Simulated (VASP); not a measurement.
# W in VASP: single point with PBE+D3(BJ)

Aim: the single point of W with PBE+D3(BJ).

All numbers are computed with VASP 6.6.1; they aren't measurements. Logs are shortened: lines on timing, memory, paths and dates and some standing lists are left out, and cuts for length are marked.

**1. The cell of the first run**

The cell holds a slab with vacuum, 4 atoms: a = 3.229 Å, b = 3.229 Å, c = 25.118 Å, α = 90.00°, β = 90.00°, γ = 90.00°.

**2. Single point, PBE+D3(BJ)**

Contents of INCAR:

```
SYSTEM = W
ALGO = Normal
DIPOL = 0.5 0.5 0.649
EDIFF = 1E-6
ENCUT = 400
GGA = PE
GGA_COMPAT = .False.
IDIPOL = 3
ISIF = 2
ISMEAR = 1
IVDW = 12
LASPH = .True.
LCHARG = .False.
LDIPOL = .True.
LREAL = .False.
LWAVE = .False.
NBANDS = 36
NELM = 120
NELMDL = -8
PREC = Accurate
SIGMA = 0.1
```

Contents of KPOINTS:

```
k-points
0
Gamma
  10 10 1
  0 0 0
```

Contents of POSCAR:

```
W
1.0
    3.2288346157      0.0000000000      0.0000000000
    0.0000000000      3.2288346157      0.0000000000
    0.0000000000      0.0000000000     25.1184629483
W
4
Direct
    0.0000000000      0.0000000000      0.5589329883
    0.5000000000      0.5000000000      0.6171276452
    0.0000000000      0.0000000000      0.6831731552
    0.5000000000      0.5000000000      0.7364928438
```

Potentials or basis: VASP PAW PBE potentials, release 64 (W_sv).

Started as:

```sh
$ cat potpaw_PBE.64/W_sv/POTCAR > POTCAR
$ mpirun -np 1 vasp_std > vasp.out
```

OUTCAR:

```text
SYSTEM = W
   EDIFF = 1E-6
   ENCUT = 400
   GGA = PE
   ISIF = 2
   ISMEAR = 1
   IVDW = 12
   LASPH = .True.
   LREAL = .False.
   NELM = 120
   NELMDL = -8
   PREC = Accurate
 IVDW          = 12

 ion  position               nearest neighbor table
   1  0.000  0.000  0.559-   2 2.71   2 2.71   2 2.71   2 2.71   3 3.12
   2  0.500  0.500  0.617-   1 2.71   1 2.71   1 2.71   1 2.71   3 2.82   3 2.82   3 2.82   3 2.82
                             4 3.00
   3  0.000  0.000  0.683-   4 2.65   4 2.65   4 2.65   4 2.65   2 2.82   2 2.82   2 2.82   2 2.82
                             1 3.12
   4  0.500  0.500  0.736-   3 2.65   3 2.65   3 2.65   3 2.65   2 3.00

  LATTYP: Found a simple tetragonal cell.
 ALAT       =     3.2288346157
 C/A-ratio  =     7.7794207316

  Lattice vectors:

 A1 = (   3.2288346157,   0.0000000000,   0.0000000000)
 A2 = (   0.0000000000,   3.2288346157,   0.0000000000)
 A3 = (   0.0000000000,   0.0000000000,  25.1184629483)

Analysis of symmetry for initial positions (statically):
=====================================================================
 Subroutine PRICEL returns:
 Original cell was already a primitive cell.

 Routine SETGRP: Setting up the symmetry group for a
 simple tetragonal supercell.

 Subroutine GETGRP returns: Found  8 space group operations
 (whereof  8 operations were pure point group operations)
 out of a pool of 16 trial point group operations.

The static configuration has the point symmetry C_4v.

Analysis of symmetry for dynamics (positions and initial velocities):
=====================================================================
 Subroutine PRICEL returns:
 Original cell was already a primitive cell.

 Routine SETGRP: Setting up the symmetry group for a
 simple tetragonal supercell.

 Subroutine GETGRP returns: Found  8 space group operations
 (whereof  8 operations were pure point group operations)
 out of a pool of 16 trial point group operations.

The dynamic configuration has the point symmetry C_4v.

 Subroutine INISYM returns: Found  8 space group operations
 (whereof  8 operations are pure point group operations),
 and found     1 'primitive' translations

----------------------------------------------------------------------------------------

                                     Primitive cell

  volume of cell :     261.8693

  direct lattice vectors                    reciprocal lattice vectors
     3.228834616  0.000000000  0.000000000     0.309709266  0.000000000  0.000000000
     0.000000000  3.228834616  0.000000000     0.000000000  0.309709266  0.000000000
     0.000000000  0.000000000 25.118462948     0.000000000  0.000000000  0.039811353

  length of vectors
     3.228834616  3.228834616 25.118462948     0.309709266  0.309709266  0.039811353

  position of ions in fractional coordinates (direct lattice)
     0.000000000  0.000000000  0.558932988
     0.500000000  0.500000000  0.617127645
     0.000000000  0.000000000  0.683173155
     0.500000000  0.500000000  0.736492844

  ion indices of the primitive-cell ions
   primitive index   ion index
                 1           1
                 2           2
                 3           3
                 4           4

----------------------------------------------------------------------------------------

 KPOINTS: k-points

Automatic generation of k-mesh.
 Grid dimensions read from file:
 generate k-points for:   10   10    1

 Generating k-lattice:

  Cartesian coordinates                     Fractional coordinates (reciprocal lattice)
     0.030970927  0.000000000  0.000000000     0.100000000  0.000000000  0.000000000
     0.000000000  0.030970927  0.000000000     0.000000000  0.100000000  0.000000000
     0.000000000  0.000000000  0.039811353     0.000000000  0.000000000  1.000000000

  Length of vectors
     0.030970927  0.030970927  0.039811353

  Shift w.r.t. Gamma in fractional coordinates (k-lattice)
     0.000000000  0.000000000  0.000000000

 Subroutine IBZKPT returns following result:
 ===========================================

 Found     21 irreducible k-points:

 Following reciprocal coordinates:
            Coordinates               Weight
  0.000000  0.000000  0.000000      1.000000
  0.100000  0.000000  0.000000      4.000000
  0.200000  0.000000  0.000000      4.000000
  0.300000  0.000000  0.000000      4.000000
  0.400000  0.000000  0.000000      4.000000
  0.500000  0.000000  0.000000      2.000000
[... 13 lines left out ...]
  0.500000  0.400000  0.000000      4.000000
  0.500000  0.500000  0.000000      1.000000
   k-points           NKPTS =     21   k-points in BZ     NKDIM =     21   number of bands    NBANDS=     36
   number of dos      NEDOS =    301   number of ions     NIONS =      4
   total plane-waves  NPLWV =  96768
   dimension x,y,z NGX =    24 NGY =   24 NGZ =  168
   dimension x,y,z NGXF=    48 NGYF=   48 NGZF=  336
   ions per type =               4
   NGX,Y,Z   is equivalent  to a cutoff of  12.36, 12.36, 11.12 a.u.
   NGXF,Y,Z  is equivalent  to a cutoff of  24.71, 24.71, 22.24 a.u.
 SYSTEM =  W
   PREC   = accura    normal or accurate (medium, high low for compatibility)
   ISTART =      0    job   : 0-new  1-cont  2-samecut
   ICHARG =      2    charge: 1-file 2-atom 10-const
   ISPIN  =      1    spin polarized calculation?
   LNONCOLLINEAR =      F non collinear calculations
   LSORBIT =      F    spin-orbit coupling
   LASPH  =      T    aspherical Exc in radial PAW
   ENCUT  =  400.0 eV  29.40 Ry    5.42 a.u.   5.27  5.27 40.96*2*pi/ulx,y,z
   NELM   =    120;   NELMIN=  2; NELMDL= -8     # of ELM steps
   EDIFF  = 0.1E-05   stopping-criterion for ELM
   LREAL  =      F    real-space projection
   EDIFFG = 0.1E-04   stopping-criterion for IOM
   NSW    =      0    number of steps for IOM
   IBRION =     -1    ionic relax: 0-MD 1-quasi-New 2-CG
   NFREE  =      0    steps in history (QN), initial steepest desc. (CG)
   ISIF   =      2    stress and relaxation
   ISYM   =      2    0-nonsym 1-usesym 2-fastsym
   POTIM  = 0.5000    time-step for ionic-motion
   TEBEG  =    0.0;   TEEND  =   0.0 temperature during run
   PSTRESS=    0.0 pullay stress
   NELECT =      56.0000    total number of electrons
   NUPDOWN=      -1.0000    fix difference up-down
   EMIN   =  10.00;   EMAX   =-10.00  energy-range for DOS
   EFERMI =   0.00;   METHOD = LEGACY
   ISMEAR =     1;   SIGMA  =   0.10  broadening in eV -4-tet -1-fermi 0-gaus
   EFERMI_NEDOS =   21; number of points for ismear=-14 and -15
   IALGO  =     38    algorithm
   IMIX   =      4    mixing-type and parameters
     AMIX     =   0.40;   BMIX     =  1.00
     AMIX_MAG =   1.60;   BMIX_MAG =  1.00
  volume/ion in A,a.u.               =      65.47       441.80
  Fermi-wavevector in a.u.,A,eV,Ry     =   0.978985  1.850013 13.039977  0.958411
  Thomas-Fermi vector in A             =   2.109803
   LORBIT       =      0    0 simple, 1 ext, 2 COOP (PROOUT), +10 PAW based schemes
   GGA     = PE    functional components
   LHFCALC =     F    Hartree Fock is set to
   AEXX    =    0.0000 exact exchange contribution
   IVDW    =    12    specifies the selected vdW correction
   LEPSILON=     F    determine dielectric tensor
   LRPA    =     F    only Hartree local field effects (RPA)
 non-spin polarized calculation
 Methfessel and Paxton  Order N= 1 SIGMA  =   0.10
  energy-cutoff  :      400.00
  volume of cell :      261.87
 maximum number of plane-waves:      4793
 NGX is ok and might be reduce to    24
   NGX = 11   NGY = 11   NGZ = 81

 dipolmoment           0.000000      0.000000     -0.027427 electrons x Angstroem

 number of electron      56.0000002 magnetization

 dipolmoment           0.000000      0.000000      0.002167 electrons x Angstroem

 Free energy of the ion-electron system (eV)
  ---------------------------------------------------
  ext. energy  EPLUGINS =         0.00000000
  ---------------------------------------------------
  free energy    TOTEN  =       -46.58869740 eV

  energy without entropy =      -46.58386218  energy(sigma->0) =      -46.58708566

 E-fermi :  -0.2812     XC(G=0):  -4.2878

 val. band max:       -0.2834485616   @ k =   0.2000   0.1000   0.0000
 cond. band min:      -0.2755562886   @ k =   0.2000   0.2000   0.0000
 fundamental gap:      0.0078922730
 Fermi energy:        -0.2812263564

 k-point     1 :       0.0000    0.0000    0.0000
  band No.  band energies     occupation
      1     -74.2104      2.00000
      2     -74.1254      2.00000
      3     -74.0553      2.00000
      4     -73.9261      2.00000
      5     -38.6281      2.00000
      6     -38.6281      2.00000
[... 28 lines left out ...]
     35       2.3984      0.00000
     36       3.1196      0.00000

 k-point     2 :       0.1000    0.0000    0.0000
  band No.  band energies     occupation
      1     -74.2058      2.00000
      2     -74.1219      2.00000
      3     -74.0577      2.00000
      4     -73.9295      2.00000
      5     -38.6980      2.00000
      6     -38.6081      2.00000
[... 28 lines left out ...]
     35       2.1921      0.00000
     36       2.4593      0.00000

 k-point     3 :       0.2000    0.0000    0.0000
  band No.  band energies     occupation
      1     -74.1927      2.00000
      2     -74.1121      2.00000
      3     -74.0649      2.00000
      4     -73.9389      2.00000
      5     -38.7832      2.00000
      6     -38.6940      2.00000
[... 28 lines left out ...]
     35       2.3754      0.00000
     36       2.4300      0.00000

 k-point     4 :       0.3000    0.0000    0.0000
  band No.  band energies     occupation
      1     -74.1737      2.00000
      2     -74.0990      2.00000
      3     -74.0757      2.00000
      4     -73.9525      2.00000
      5     -38.8555      2.00000
      6     -38.8034      2.00000
[... 28 lines left out ...]
     35       2.2097      0.00000
     36       2.6197      0.00000

 k-point     5 :       0.4000    0.0000    0.0000
  band No.  band energies     occupation
      1     -74.1528      2.00000
      2     -74.0965      2.00000
      3     -74.0793      2.00000
      4     -73.9661      2.00000
      5     -38.9032      2.00000
      6     -38.8771      2.00000
[... 538 lines left out ...]
 k-point    19 :       0.4000    0.4000    0.0000
  band No.  band energies     occupation
      1     -74.1366      2.00000
      2     -74.0982      2.00000
      3     -74.0694      2.00000
      4     -73.9662      2.00000
      5     -38.9164      2.00000
      6     -38.8800      2.00000
[... 28 lines left out ...]
     35       2.7364      0.00000
     36       3.0376      0.00000

 k-point    20 :       0.5000    0.4000    0.0000
  band No.  band energies     occupation
      1     -74.1346      2.00000
      2     -74.0988      2.00000
      3     -74.0683      2.00000
      4     -73.9662      2.00000
      5     -38.9248      2.00000
      6     -38.9192      2.00000
[... 28 lines left out ...]
     35       2.9849      0.00000
     36       3.0130      0.00000

 k-point    21 :       0.5000    0.5000    0.0000
  band No.  band energies     occupation
      1     -74.1340      2.00000
      2     -74.0982      2.00000
      3     -74.0676      2.00000
      4     -73.9656      2.00000
      5     -38.9461      2.00000
      6     -38.9461      2.00000
[... 28 lines left out ...]
     35       2.8343      0.00000
     36       2.8521      0.00000

------------------------ aborting loop because EDIFF is reached ----------------------------------------

 vacuum level on the upper side and lower side of the slab       (xc-potential included)         0.012        -0.025

 Edisp (eV)   -1.62491

 E8    (eV) :    -0.8732

  FORCE on cell =-STRESS in cart. coord.  units (eV):
  Direction    XX          YY          ZZ          XY          YZ          ZX
  --------------------------------------------------------------------------------------
  -------------------------------------------------------------------------------------
  Total      -7.69582    -7.69582    -2.55607     0.00000     0.00000     0.00000
  in kB     -47.08483   -47.08483   -15.63861     0.00000     0.00000     0.00000
  external pressure =      -36.60 kB  Pullay stress =        0.00 kB

 VOLUME and BASIS-vectors are now :
 -----------------------------------------------------------------------------
  energy-cutoff  :      400.00
  volume of cell :      261.87
      direct lattice vectors                 reciprocal lattice vectors
     3.228834616  0.000000000  0.000000000     0.309709266  0.000000000  0.000000000
     0.000000000  3.228834616  0.000000000     0.000000000  0.309709266  0.000000000
     0.000000000  0.000000000 25.118462948     0.000000000  0.000000000  0.039811353

 POSITION                                       TOTAL-FORCE (eV/Angst)
 -----------------------------------------------------------------------------------
      0.00000      0.00000     14.03954         0.000000     -0.000000      1.638817
      1.61442      1.61442     15.50130         0.000000     -0.000000     -1.754031
      0.00000      0.00000     17.16026        -0.000000     -0.000000      0.333330
      1.61442      1.61442     18.49957         0.000000      0.000000     -0.218117
 -----------------------------------------------------------------------------------
    total drift:                                0.000000      0.000000      0.000160

  FREE ENERGIE OF THE ION-ELECTRON SYSTEM (eV)
  ---------------------------------------------------
  free  energy   TOTEN  =       -48.2136115735 eV

  energy  without entropy=      -48.2087763537  energy(sigma->0) =      -48.21199983

 vacuum level on the upper side and lower side of the slab         3.790         3.752
```

It took 5.4 min on 1 thread of Intel Xeon 8481C, shared host; peak memory 0.34 GiB.

Results:

| Property | Result |
| --- | --- |
| Free energy | -48.2136 eV |
| Largest force | 1.754 eV/Å |
| Band gap on the k mesh | zero (bands 28 and 29 overlap by 1.63 eV) |
| Dispersion energy per atom | -0.406 eV |

Forces in eV/Å, atoms in the order of the input:
```
W    0.000  0.000  1.639
W    0.000  0.000 -1.754
W    0.000  0.000  0.333
W    0.000  0.000 -0.218
```

Levels at points of the mesh, in eV from the Fermi level:
```csv
k point,band 25,band 26,band 27,band 28,band 29,band 30,band 31,band 32
"(0.00, 0.00, 0.00)",-0.73,-0.30,-0.28,-0.24,-0.24,-0.07,0.33,0.92
"(0.50, 0.00, 0.00)",-0.93,-0.82,-0.38,-0.32,0.76,1.22,1.74,1.99
"(0.50, 0.50, 0.00)",-1.39,-1.39,1.36,1.36,1.65,1.78,2.38,2.38
```

Caveat: spin-orbit coupling is left out, which moves the levels of the heavy elements.
